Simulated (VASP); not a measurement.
Crystal: KI.

```
I K
1.0
     0.00000    3.53277    3.53277
     3.53277    0.00000    3.53277
     3.53277    3.53277    0.00000
I K
1 1
Direct
  0.50000 0.50000 0.50000
  0.00000 0.00000 0.00000
```

Base run:

* Program: VASP 6.6.1
* Functional: PBE-based screened hybrid with 50 % exact exchange
* Potentials or basis: VASP PAW PBE potentials, release 64 (I, K_sv)
* Cutoff: 520 eV
* k mesh: 4 × 4 × 4
* Occupations: fermi-dirac, width 0.05 eV
* Spin: no spin polarisation

Its results: band gap on the k mesh 5.99 eV; pressure 0.2 GPa.

Task: The run is repeated on the same cell with these changes: functional from PBE-based screened hybrid with 50 % exact exchange to PBE-based screened hybrid with 35 % exact exchange; share of exact exchange from 0.5 to 0.35. What comes out?

Result: Band gap on the k mesh 5.36 eV; pressure 0.3 GPa.

Caveats: the PAW data sets were made with another functional, which shifts forces and pressure a little; spin-orbit coupling is left out, which moves the levels of the heavy elements.

Time and hardware: of two timed runs behind this (inputs of 2 atoms), the shorter took 12 min of wall time and the longer 15 min, on one MPI rank of Intel Xeon Platinum 8259CL (Skylake/Cascade Lake). Launch command: `mpirun -np 1 vasp_std > vasp.out`. The hosts were shared with other jobs, which can slow a run.
